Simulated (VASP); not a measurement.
Write the native input for VASP 6.6.1 that does the following.

```
Task                   : relaxation of cell and atoms
Functional             : PBE
Potentials or basis    : VASP PAW PBE potentials, release 64 (In_d, Sb, Se)
Cutoff                 : 600 eV
k mesh                 : 10 × 10 × 4
Occupations            : gaussian, width 0.1 eV
Spin                   : no spin polarisation
Dipole correction      : no
Further INCAR settings : ALGO = Normal; EDIFF = 1e-07; IBRION = 2; EDIFFG = -0.01; NSW = 100; ISIF = 3
```

The structure of In2SbSe3 lies in POSCAR:

```
In2SbSe3
1.0
    4.0648259026      0.0000000000      0.0000000000
    0.0000000000      4.0648259026      0.0000000000
    0.0000000000      0.0000000000      9.5119180911
In Sb Se
2 1 3
Direct
    0.0000000000      0.5000000000      0.6693128768
    0.5000000000      0.0000000000      0.3306871232
    0.0000000000      0.0000000000      0.0000000000
    0.5000000000      0.5000000000      0.0000000000
    0.0000000000      0.5000000000      0.3672837293
    0.5000000000      0.0000000000      0.6327162707
```

The cell was generated, and may not be a known phase.

The input as run:

INCAR

```
SYSTEM = In2SbSe3
PREC     = Accurate       ! precision mode
ENCUT    = 600            ! plane-wave cutoff, eV
EDIFF    = 1E-7           ! SCF threshold, eV
ISMEAR   = 0              ! smearing method
SIGMA    = 0.1            ! smearing width, eV
LREAL    = .FALSE.        ! projectors in reciprocal space
LASPH    = .TRUE.         ! aspherical terms in the spheres
NELM     = 100            ! most SCF steps
ALGO     = Normal         ! electronic algorithm
ISIF     = 3              ! what is computed and relaxed
LWAVE    = .FALSE.        ! write WAVECAR
LCHARG   = .FALSE.        ! write CHGCAR
GGA      = PE             ! functional
IBRION   = 2              ! ionic algorithm
NSW      = 100            ! ionic steps
EDIFFG   = -0.01          ! ionic threshold
```

KPOINTS

```
regular mesh
0
G
  10 10 4
  0 0 0
```

Potentials or basis: VASP PAW PBE potentials, release 64 (In_d, Sb, Se).

Launch:

```bash
$ cat potpaw_PBE.64/In_d/POTCAR potpaw_PBE.64/Sb/POTCAR potpaw_PBE.64/Se/POTCAR > POTCAR
$ mpirun -np 1 vasp_std > vasp.out
```

It gave:

The relaxed volume is 26.57 Å³/atom and the relaxed cell is a = 4.024 Å, b = 4.024 Å, c = 9.846 Å, α = 90.00°, β = 90.00°, γ = 90.00°. The space group after relaxing (to 0.1 Å) is P-4m2 (No. 115), the energy gained by relaxing is 5.1 meV/atom and the ionic steps are 12. The pressure after relaxing is 0.0 GPa and the largest force after relaxing is 0.010 eV/Å. The band gap on the k mesh is zero (an odd number of electrons rules out a gap without spin polarisation).

Caveat: spin-orbit coupling is left out, which moves the levels of the heavy elements; an odd number of electrons without spin polarisation forces a metal; a magnetic or distorted state may lie lower.

It took 78 min on 1 thread of Intel Xeon 8259CL (shared host), peak memory 0.54 GiB.
